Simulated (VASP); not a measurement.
A run of VASP 6.6.1:

File INCAR:

```
PREC = Accurate ; ENCUT = 500
EDIFF = 1E-7 ; ISMEAR = 1
SIGMA = 0.1 ; LREAL = False
LASPH = True ; NELM = 120
ALGO = Normal ; ISIF = 3
LWAVE = False ; LCHARG = False
GGA = PE ; IBRION = 2
NSW = 80 ; EDIFFG = -0.01
PSTRESS = 200.0 ; GGA_COMPAT = False
NELMIN = 4
```

Contents of KPOINTS:

```
regular mesh
0
Gamma
  8 8 6
```

POSCAR

```
ZrS
1.0
    2.9900000000      0.0000000000      0.0000000000
    0.0000000000      2.9900000000      0.0000000000
    0.0000000000      0.0000000000      4.0365000000
Zr S
1 1
Direct
    0.0000000000      0.0000000000      0.0000000000
    0.5000000000      0.5000000000      0.5000000000
```

Potentials or basis: VASP PAW PBE potentials, release 64 (Zr_sv, S).

The run is started by

```console
$ cat potpaw_PBE.64/Zr_sv/POTCAR potpaw_PBE.64/S/POTCAR > POTCAR
$ mpirun -np 1 vasp_std > vasp.out
```

Hardware: 1 thread of AMD EPYC 7R43 64-Core Processor (Zen 3), with other jobs on the host.

**Question.** Estimate the wall time of this run.

**Answer.** It took 7.7 min on 1 thread of AMD EPYC 7R43 64-Core Processor (Zen 3), with other jobs on the host, peak memory 0.14 GiB. Counts: scf iterations 127, k points 60, ion steps 14.
